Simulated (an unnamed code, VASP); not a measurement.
**Mg2SO: VASP beside the unnamed code**

Contents of INCAR:

```
PREC = Accurate ; ENCUT = 600
EDIFF = 1E-6 ; ISMEAR = 0
SIGMA = 0.01 ; LREAL = False
LASPH = True ; NELM = 120
ALGO = Normal ; ISIF = 2
LWAVE = False ; LCHARG = False
GGA = CA ; NBANDS = 16
GGA_COMPAT = False
```

The input KPOINTS:

```
regular mesh
0
Gamma
  6 6 4
```

Contents of POSCAR:

```
Mg2SO
1.0
    3.6271708449      0.0000000000      0.0000000000
   -1.8135854225      3.1412220956      0.0000000000
    0.0000000000      0.0000000000      5.9229709337
O S Mg
1 1 2
Direct
    0.6666666667      0.3333333333     -0.0001401527
    0.3333333333      0.6666666667      0.4966184832
    0.6666666667      0.3333333333      0.6701691248
    0.3333333333      0.6666666667      0.0833525446
```

Input for the unnamed code:

```yaml
crystal:
  lattice:
    - [3.6271708449, 0.0, 0.0]
    - [-1.8135854225, 3.1412220956, 0.0]
    - [0.0, 0.0, 5.9229709337]
  atoms:
    - { symbol: O, position: [0.6666666667, 0.3333333333, -0.0001401527] }
    - { symbol: S, position: [0.3333333333, 0.6666666667, 0.4966184832] }
    - { symbol: Mg, position: [0.6666666667, 0.3333333333, 0.6701691248] }
    - { symbol: Mg, position: [0.3333333333, 0.6666666667, 0.0833525446] }
kpoints:
  mp_grid: { grid: [6, 6, 4] }
hamiltonian:
  xc: lda
scf:
  occupations: { method: fixed }
output:
  optics:
    e_range: [0.5, 30]
    de: 0.05
    sigma: 0.25
    scissors: 0
    scheme: gaussian
    bands: auto
  write_density: true
  write_potential: true
  elf: true
  volumetric_format: npy
```

Alike in both runs: task single point; functional LDA; k mesh 6 × 6 × 4; no spin polarisation.

```csv
,VASP,unnamed code
version,VASP 6.6.1,unnamed code
potentials or method,"VASP PAW LDA potentials, release 64 (O, S, Mg)","plane waves, PAW"
plane-wave cutoff (eV),600,420
occupations,"gaussian, width 0.01 eV",fixed
valence electrons in the cell,16,32
```

```csv
,VASP,unnamed code,unnamed code less VASP
gap on the k mesh at the Fermi level (eV),1.36,1.36,0.000
```

LDA's correlation is that of Perdew and Zunger in VASP and of Perdew and Wang (1992) in the unnamed code. VASP's potentials hold 16 valence electrons a cell and the unnamed code's 32, so a difference there can come from the potentials and not from the codes.

Cost of the runs:

|  | VASP | unnamed code |
| --- | --- | --- |
| wall time | not given | 65 s |
| run on | 1 core | 4 threads |
| processor | Intel Xeon 8259CL | Arm Neoverse V1 |
| launch command | `mpirun -np 1 vasp_std > vasp.out` | `dft run input.yaml --threads 4 --pin off --max-ram 3686MiB --backend cpu --events-out ev --progress --plain --runs-dir out` |

Each run was timed once on a host shared with other jobs, which can slow it. A run may also have computed things that aren't shown. The unnamed code was a development build.
